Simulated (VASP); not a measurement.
## Ge: single point with LDA

The system is Ge.

```
Ge
1.0
     0.00000    2.81077    2.81077
     2.81077    0.00000    2.81077
     2.81077    2.81077    0.00000
Ge
2
Direct
  0.00000 0.00000 0.00000
  0.25000 0.25000 0.25000
```

```json
{
  "Program": "VASP 6.6.1",
  "Task": "single point",
  "Functional": "LDA",
  "Potentials or basis": "VASP PAW LDA potentials, release 64 (Ge_d)",
  "Cutoff": "500 eV",
  "k mesh": "14 × 14 × 14",
  "Occupations": "gaussian, width 0.1 eV",
  "Spin": "no spin polarisation",
  "Dipole correction": "no",
  "Further INCAR settings": "ALGO = Normal; EDIFF = 1e-06; NBANDS = 21"
}
```

```
Pressure               : 0.2 GPa
Band gap on the k mesh : 0.03 eV
```

Levels at points of the mesh, in eV from the valence-band top:
| k point | band 12 | band 13 | band 14 | band 15 | band 16 | band 17 |
| --- | --- | --- | --- | --- | --- | --- |
| (0.00, 0.00, 0.00) | 0.00 | 0.00 | 0.00 | 0.03 | 2.54 | 2.54 |
| (0.50, 0.00, 0.00) | -7.73 | -1.43 | -1.43 | 0.13 | 3.73 | 3.73 |
| (0.50, 0.50, 0.00) | -9.00 | -3.14 | -3.14 | 0.64 | 0.64 | 9.57 |

Run time: 81 s on 1 thread of Intel Xeon 8481C (shared host), peak memory 0.19 GiB.

Caveat: the smearing spreads over this small gap. A k mesh can miss the band edges.
